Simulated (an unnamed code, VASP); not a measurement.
## Mg: VASP beside the unnamed code

File INCAR:

```
SYSTEM = Mg
ALGO = Normal ; EDIFF = 1E-7
EDIFFG = -0.04 ; ENCUT = 600
GGA = PE ; GGA_COMPAT = .FALSE.
IBRION = 2 ; ISIF = 3
ISMEAR = 0 ; LASPH = .TRUE.
LCHARG = .FALSE. ; LREAL = .FALSE.
LWAVE = .FALSE. ; NELM = 120
NELMIN = 4 ; NSW = 90
PREC = Accurate ; SIGMA = 0.1
```

File KPOINTS:

```
k-points
0
G
  6 6 6
  0 0 0
```

Contents of POSCAR:

```
Mg
1.0
    1.9389347649      1.1194445085      3.5955220567
   -1.9389347649      1.1194445085      3.5955220567
    0.0000000000     -2.2388890169      3.5955220567
Mg
2
Direct
    0.2275400000      0.2275400000      0.2275400000
    0.7724600000      0.7724600000      0.7724600000
```

Input for the unnamed code:

```yaml
crystal:
  lattice:
    - [1.9389347649, 1.1194445085, 3.5955220567]
    - [-1.9389347649, 1.1194445085, 3.5955220567]
    - [0.0, -2.2388890169, 3.5955220567]
  atoms:
    - { symbol: Mg, position: [0.22754, 0.22754, 0.22754] }
    - { symbol: Mg, position: [0.77246, 0.77246, 0.77246] }
basis:
  ecutwfc: 420
kpoints:
  mp_grid: { grid: [6, 6, 6] }
hamiltonian:
  xc: pbe
scf:
  occupations: { method: gaussian, width: 0.1 }
  lower_state_search: "off"
output:
  forces: true
  stress: true
  eigenvalues: true
relax:
  adjacent_minimum: "off"
  f_tol: 0.04
  max_steps: 70
  cell: { stress_tol: 0.4 }
```

Alike in both runs: task relaxation of cell and atoms; functional PBE; k mesh 6 × 6 × 6; occupations gaussian, width 0.1 eV; no spin polarisation.

|  | VASP | unnamed code |
| --- | --- | --- |
| version | VASP 6.6.1 | unnamed code |
| potentials or method | VASP PAW PBE potentials, release 64 (Mg) | scalar-relativistic, plane waves, PAW |
| plane-wave cutoff (eV) | 600 | 420 |
| valence electrons in the cell | 4 | 20 |

```tsv
	VASP	unnamed code	unnamed code less VASP
gap on the k mesh at the Fermi level, each at its own relaxed structure (eV)	none	none	-
relaxed volume (Å³/atom)	23.19	23.29	+0.094
relaxed length of the cell vector where the two differ most in proportion (Å)	5.799	5.377	-0.4222
```

A gap of «none» marks a metal or a gap that the smearing closes. One of these differences is far larger than is usual between the two programs; its cause wasn't traced. VASP's potentials hold 4 valence electrons a cell and the unnamed code's 20, so a difference there can come from the potentials and not from the codes.
